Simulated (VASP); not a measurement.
# BiIr (zincblende type) (F-43m) in VASP: further runs

Runs on BiIr (zincblende type). Level: PBE. Tasks: electric field gradients.

All numbers are computed with VASP 6.6.1; they aren't measurements. Logs are shortened: lines on timing, memory, paths and dates and some standing lists are left out, and cuts for length are marked.

## (1) The cell of the first run

The structure is cubic, space group F-43m (No. 216). Conventional cell: a = 6.134 Å, b = 6.134 Å, c = 6.134 Å, α = 90.00°, β = 90.00°, γ = 90.00°. Within 3.5 Å of Ir (site symmetry -43m) lie 4 Bi at 2.66 Å. Within 3.5 Å of Bi (site symmetry -43m) lie 4 Ir at 2.66 Å.

## (2) Electric field gradients, PBE

File INCAR:

```
  PREC = Accurate
  ENCUT = 520
  EDIFF = 1E-8
  ISMEAR = -1
  SIGMA = 0.03
  LREAL = False
  LASPH = True
  NELM = 80
  ALGO = Normal
  ISIF = 2
  LWAVE = False
  LCHARG = False
  GGA = PE
  LEFG = True
  NBANDS = 19
```

File KPOINTS:

```
regular mesh
0
Gamma
  11 11 11
```

File POSCAR:

```
BiIr
1.0
    0.0000000000      3.0671228048      3.0671228048
    3.0671228048      0.0000000000      3.0671228048
    3.0671228048      3.0671228048      0.0000000000
Ir Bi
1 1
Direct
    0.0000000000      0.0000000000      0.0000000000
    0.2500000000      0.2500000000      0.2500000000
```

Potentials or basis: VASP PAW PBE potentials, release 64 (Ir, Bi_d).

Started as:

```
$ cat potpaw_PBE.64/Ir/POTCAR potpaw_PBE.64/Bi_d/POTCAR > POTCAR
$ mpirun -np 1 vasp_std > vasp.out
```

OUTCAR:

```text
PREC = Accurate
   ENCUT = 520
   EDIFF = 1E-8
   ISMEAR = -1
   LREAL = False
   LASPH = True
   NELM = 80
   ISIF = 2
   GGA = PE

 ion  position               nearest neighbor table
   1  0.000  0.000  0.000-   2 2.66   2 2.66   2 2.66   2 2.66
   2  0.250  0.250  0.250-   1 2.66   1 2.66   1 2.66   1 2.66

  LATTYP: Found a face centered cubic cell.
 ALAT       =     6.1342456096

  Lattice vectors:

 A1 = (   0.0000000000,   3.0671228048,   3.0671228048)
 A2 = (   3.0671228048,   0.0000000000,   3.0671228048)
 A3 = (   3.0671228048,   3.0671228048,   0.0000000000)

Analysis of symmetry for initial positions (statically):
=====================================================================
 Subroutine PRICEL returns:
 Original cell was already a primitive cell.

 Routine SETGRP: Setting up the symmetry group for a
 face centered cubic supercell.

 Subroutine GETGRP returns: Found 24 space group operations
 (whereof 24 operations were pure point group operations)
 out of a pool of 48 trial point group operations.

The static configuration has the point symmetry T_d .

Analysis of symmetry for dynamics (positions and initial velocities):
=====================================================================
 Subroutine PRICEL returns:
 Original cell was already a primitive cell.

 Routine SETGRP: Setting up the symmetry group for a
 face centered cubic supercell.

 Subroutine GETGRP returns: Found 24 space group operations
 (whereof 24 operations were pure point group operations)
 out of a pool of 48 trial point group operations.

The dynamic configuration has the point symmetry T_d .

 Subroutine INISYM returns: Found 24 space group operations
 (whereof 24 operations are pure point group operations),
 and found     1 'primitive' translations

----------------------------------------------------------------------------------------

                                     Primitive cell

  volume of cell :      57.7063

  direct lattice vectors                    reciprocal lattice vectors
     0.000000000  3.067122805  3.067122805    -0.163019231  0.163019231  0.163019231
[... 108 lines left out ...]
  Fermi-wavevector in a.u.,A,eV,Ry     =   1.221999  2.309243 20.317319  1.493281
  Thomas-Fermi vector in A             =   2.357161
   LORBIT       =      0    0 simple, 1 ext, 2 COOP (PROOUT), +10 PAW based schemes
   GGA     = PE    functional components
[... 5 lines left out ...]
 non-spin polarized calculation
  energy-cutoff  :      520.00
  volume of cell :       57.71
 maximum number of plane-waves:      1576
   NGX = 17   NGY = 17   NGZ = 17

 number of electron      23.9999994 magnetization

 Free energy of the ion-electron system (eV)
  ---------------------------------------------------
  ext. energy  EPLUGINS =         0.00000000
  ---------------------------------------------------
  free energy    TOTEN  =       -11.44274517 eV

  energy without entropy =      -11.43819697  energy(sigma->0) =      -11.44047107

 E-fermi :   5.2315     XC(G=0):  -9.9172

 val. band max:        5.2245618022   @ k =  -0.4545   0.4545   0.0000
 cond. band min:       5.2700947225   @ k =  -0.4545   0.3636   0.1818
 fundamental gap:      0.0455329203
 Fermi energy:         5.2315382654

 k-point     1 :       0.0000    0.0000    0.0000
  band No.  band energies     occupation
      1     -17.3628      2.00000
      2     -17.3628      2.00000
      3     -17.3628      2.00000
      4     -17.3191      2.00000
      5     -17.3191      2.00000
      6      -6.7226      2.00000
[... 505 lines left out ...]
      6      -6.1428      2.00000
[... 11 lines left out ...]
     18      13.1101      0.00000
     19      15.4271      0.00000

 [... further k-points ...]
[... 5 lines left out ...]
  --------------------------------------------------------------------------------------
  -------------------------------------------------------------------------------------
  Total        0.0225575      0.0225575      0.0225575      0.0000000      0.0000000     -0.0000000
  in kB        0.6262926      0.6262926      0.6262926      0.0000000      0.0000000     -0.0000000
  external PRESSURE =       0.6262926 kB  Pullay stress =       0.0000000 kB

 VOLUME and BASIS-vectors are now :
 -----------------------------------------------------------------------------
  energy-cutoff  :      520.00
  volume of cell :       57.71
      direct lattice vectors                 reciprocal lattice vectors
     0.000000000  3.067122805  3.067122805    -0.163019231  0.163019231  0.163019231
     3.067122805  0.000000000  3.067122805     0.163019231 -0.163019231  0.163019231
     3.067122805  3.067122805  0.000000000     0.163019231  0.163019231 -0.163019231

 POSITION                                       TOTAL-FORCE (eV/Angst)
 -----------------------------------------------------------------------------------
      0.00000      0.00000      0.00000        -0.000000      0.000000      0.000000
      1.53356      1.53356      1.53356         0.000000     -0.000000      0.000000
 -----------------------------------------------------------------------------------
    total drift:                                0.000000      0.000000      0.000000

  FREE ENERGIE OF THE ION-ELECTRON SYSTEM (eV)
  ---------------------------------------------------
  free  energy   TOTEN  =       -11.4427451653 eV

  energy  without entropy=      -11.4381969698  energy(sigma->0) =      -11.44047107

 Electric field gradients (V/A^2)
---------------------------------------------------------------------
 ion       V_xx      V_yy      V_zz      V_xy      V_xz      V_yz
---------------------------------------------------------------------
   1      -0.000    -0.000     0.000     0.000     0.000     0.000
   2       0.000     0.000     0.000    -0.001    -0.001    -0.001
---------------------------------------------------------------------

 Electric field gradients after diagonalization (V/A^2)
 (convention: |V_zz| > |V_xx| > |V_yy|)
----------------------------------------------------------------------
 ion       V_xx      V_yy      V_zz     asymmetry (V_yy - V_xx)/ V_zz
----------------------------------------------------------------------
   1      -0.000    -0.000     0.000       0.000
   2       0.001     0.001    -0.002       0.000
----------------------------------------------------------------------

           NMR quadrupolar parameters

 Cq : quadrupolar parameter    Cq=e*Q*V_zz/h
 eta: asymmetry parameters     (V_yy - V_xx)/ V_zz
 Q  : nuclear electric quadrupole moment in mb (millibarn)
----------------------------------------------------------------------
 ion       Cq(MHz)       eta       Q (mb)
----------------------------------------------------------------------
   1       0.000       0.000       1.000
   2      -0.000       0.000       1.000
----------------------------------------------------------------------
```

Wall time 22 s (1 thread of Intel Xeon 6975P-C (Granite Rapids), shared host); peak memory 0.21 GiB.

What came out:

```yaml
Free_energy: -11.4427 eV
Pressure: 0.1 GPa
Band_gap_on_the_k_mesh: zero (bands 12 and 13 overlap by 2.86 eV)
Largest_electric_field_gradient_by_atom: under 0.05 V/Å² on every atom
```

Caveat: spin-orbit coupling is left out, which moves the levels of the heavy elements.

## (3) Electric field gradients, PBE (29.72 Å³/atom)

This run uses another cell than the first one, of 29.72 Å³/atom.

File INCAR:

```
SYSTEM = BiIr
PREC     = Accurate       ! precision mode
ENCUT    = 520            ! plane-wave cutoff, eV
EDIFF    = 1E-8           ! SCF threshold, eV
ISMEAR   = -1             ! smearing method
SIGMA    = 0.03           ! smearing width, eV
LREAL    = .False.        ! projectors in reciprocal space
LASPH    = .True.         ! aspherical terms in the spheres
NELM     = 80             ! most SCF steps
ALGO     = Normal         ! electronic algorithm
ISIF     = 2              ! what is computed and relaxed
LWAVE    = .False.        ! write WAVECAR
LCHARG   = .False.        ! write CHGCAR
GGA      = PE             ! functional
LEFG     = .True.       
NBANDS   = 19             ! bands
```

File KPOINTS:

```
regular mesh
0
Gamma
  11 11 11
  0 0 0
```

File POSCAR:

```
BiIr
1.0
    0.0000000000      3.0974923324      3.0974923324
    3.0974923324      0.0000000000      3.0974923324
    3.0974923324      3.0974923324      0.0000000000
Ir Bi
1 1
Direct
    0.0000000000      0.0000000000      0.0000000000
    0.2500000000      0.2500000000      0.2500000000
```

Potentials or basis: VASP PAW PBE potentials, release 64 (Ir, Bi_d).

Started as:

```
$ cat potpaw_PBE.64/Ir/POTCAR potpaw_PBE.64/Bi_d/POTCAR > POTCAR
$ mpirun -np 1 vasp_std > vasp.out
```

OUTCAR:

```text
SYSTEM = BiIr
   PREC = Accurate
   ENCUT = 520
   EDIFF = 1E-8
   ISMEAR = -1
   LREAL = .False.
   LASPH = .True.
   NELM = 80
   ISIF = 2
   GGA = PE

 ion  position               nearest neighbor table
   1  0.000  0.000  0.000-   2 2.68   2 2.68   2 2.68   2 2.68
   2  0.250  0.250  0.250-   1 2.68   1 2.68   1 2.68   1 2.68

  LATTYP: Found a face centered cubic cell.
 ALAT       =     6.1949846648

  Lattice vectors:

 A1 = (   0.0000000000,   3.0974923324,   3.0974923324)
 A2 = (   3.0974923324,   0.0000000000,   3.0974923324)
 A3 = (   3.0974923324,   3.0974923324,   0.0000000000)

Analysis of symmetry for initial positions (statically):
=====================================================================
 Subroutine PRICEL returns:
 Original cell was already a primitive cell.

 Routine SETGRP: Setting up the symmetry group for a
 face centered cubic supercell.

 Subroutine GETGRP returns: Found 24 space group operations
 (whereof 24 operations were pure point group operations)
 out of a pool of 48 trial point group operations.

The static configuration has the point symmetry T_d .

Analysis of symmetry for dynamics (positions and initial velocities):
=====================================================================
 Subroutine PRICEL returns:
 Original cell was already a primitive cell.

 Routine SETGRP: Setting up the symmetry group for a
 face centered cubic supercell.

 Subroutine GETGRP returns: Found 24 space group operations
 (whereof 24 operations were pure point group operations)
 out of a pool of 48 trial point group operations.

The dynamic configuration has the point symmetry T_d .

[... 147 lines left out ...]

 val. band max:        4.9306330016   @ k =  -0.4545   0.3636   0.0000
 cond. band min:       4.9441410924   @ k =  -0.4545   0.4545   0.0000
 fundamental gap:      0.0135080908
 Fermi energy:         4.9356342528

 k-point     1 :       0.0000    0.0000    0.0000
  band No.  band energies     occupation
      1     -17.6427      2.00000
      2     -17.6427      2.00000
      3     -17.6427      2.00000
      4     -17.6030      2.00000
      5     -17.6030      2.00000
      6      -6.8765      2.00000
[... 505 lines left out ...]
      6      -6.3293      2.00000
[... 11 lines left out ...]
     18      12.6651      0.00000
     19      15.0221      0.00000

 [... further k-points ...]
[... 5 lines left out ...]
  --------------------------------------------------------------------------------------
  -------------------------------------------------------------------------------------
  Total       -0.8443807     -0.8443807     -0.8443807      0.0000000      0.0000000     -0.0000000
  in kB      -22.7608336    -22.7608336    -22.7608336      0.0000000      0.0000000     -0.0000000
  external PRESSURE =     -22.7608336 kB  Pullay stress =       0.0000000 kB

 VOLUME and BASIS-vectors are now :
 -----------------------------------------------------------------------------
  energy-cutoff  :      520.00
  volume of cell :       59.44
      direct lattice vectors                 reciprocal lattice vectors
     0.000000000  3.097492332  3.097492332    -0.161420900  0.161420900  0.161420900
     3.097492332  0.000000000  3.097492332     0.161420900 -0.161420900  0.161420900
     3.097492332  3.097492332  0.000000000     0.161420900  0.161420900 -0.161420900

 POSITION                                       TOTAL-FORCE (eV/Angst)
 -----------------------------------------------------------------------------------
      0.00000      0.00000      0.00000        -0.000000      0.000000     -0.000000
      1.54875      1.54875      1.54875         0.000000     -0.000000      0.000000
 -----------------------------------------------------------------------------------
    total drift:                                0.000000      0.000000      0.000000

  FREE ENERGIE OF THE ION-ELECTRON SYSTEM (eV)
  ---------------------------------------------------
  free  energy   TOTEN  =       -11.4310322148 eV

  energy  without entropy=      -11.4267290576  energy(sigma->0) =      -11.42888064

 Electric field gradients (V/A^2)
---------------------------------------------------------------------
 ion       V_xx      V_yy      V_zz      V_xy      V_xz      V_yz
---------------------------------------------------------------------
   1      -0.000     0.000    -0.000    -0.000    -0.000    -0.000
   2       0.000     0.000     0.000    -0.001    -0.001    -0.001
---------------------------------------------------------------------

 Electric field gradients after diagonalization (V/A^2)
 (convention: |V_zz| > |V_xx| > |V_yy|)
----------------------------------------------------------------------
 ion       V_xx      V_yy      V_zz     asymmetry (V_yy - V_xx)/ V_zz
----------------------------------------------------------------------
   1       0.000     0.000    -0.000       0.000
   2       0.001     0.001    -0.002       0.000
----------------------------------------------------------------------

           NMR quadrupolar parameters

 Cq : quadrupolar parameter    Cq=e*Q*V_zz/h
 eta: asymmetry parameters     (V_yy - V_xx)/ V_zz
 Q  : nuclear electric quadrupole moment in mb (millibarn)
----------------------------------------------------------------------
 ion       Cq(MHz)       eta       Q (mb)
----------------------------------------------------------------------
   1      -0.000       0.000       1.000
   2      -0.000       0.000       1.000
----------------------------------------------------------------------
```

OSZICAR:

```text
N       E                     dE             d eps       ncg     rms          rms(c)
DAV:   1     0.227065062086E+03    0.22707E+03   -0.12020E+04  2128   0.138E+03
DAV:   2     0.512693572564E+01   -0.22194E+03   -0.21394E+03  2128   0.382E+02
DAV:   3    -0.110880954317E+02   -0.16215E+02   -0.16091E+02  2597   0.116E+02
DAV:   4    -0.115195027213E+02   -0.43141E+00   -0.43110E+00  2574   0.195E+01
DAV:   5    -0.115352138912E+02   -0.15711E-01   -0.15711E-01  2924   0.338E+00    0.504E+00
DAV:   6    -0.114623186064E+02    0.72895E-01   -0.16334E-01  2497   0.405E+00    0.240E+00
DAV:   7    -0.114383837962E+02    0.23935E-01   -0.78842E-02  2975   0.246E+00    0.128E+00
DAV:   8    -0.114308481562E+02    0.75356E-02   -0.35593E-02  2365   0.167E+00    0.157E-01
DAV:   9    -0.114309445498E+02   -0.96394E-04   -0.22359E-03  2598   0.533E-01    0.527E-02
DAV:  10    -0.114310104790E+02   -0.65929E-04   -0.13005E-04  2361   0.119E-01    0.189E-02
DAV:  11    -0.114310310563E+02   -0.20577E-04   -0.21915E-05  2281   0.358E-02    0.328E-03
DAV:  12    -0.114310319541E+02   -0.89772E-06   -0.13643E-06  2562   0.804E-03    0.222E-03
DAV:  13    -0.114310322214E+02   -0.26733E-06   -0.44170E-07  2260   0.353E-03    0.494E-04
DAV:  14    -0.114310322148E+02    0.66316E-08   -0.18316E-08  2679   0.133E-03
   1 F= -.11431032E+02 E0= -.11428881E+02  d E =-.430316E-02
```

Run time: 52 s. Hardware: 1 thread of Intel Xeon 8481C, shared host; peak memory 0.24 GiB.

What came out:

```
Free energy                             : -11.4310 eV
Pressure                                : -2.3 GPa
Band gap on the k mesh                  : zero (bands 12 and 13 overlap by 2.68 eV)
Largest electric field gradient by atom : under 0.05 V/Å² on every atom
```

Levels at points of the mesh, in eV from the Fermi level:
```
           k point  band 8  band 9  band 10  band 11  band 12  band 13  band 14  band 15  band 16  band 17
(0.00, 0.00, 0.00)   -3.26   -3.26    -1.47    -1.47     2.08     4.63     4.63     4.63     6.61     6.61
```

Caveat: spin-orbit coupling is left out, which moves the levels of the heavy elements.

(Continued in part 2 of 2.)

The gap in the log of VASP goes by the Fermi energy; the results here count the filled bands.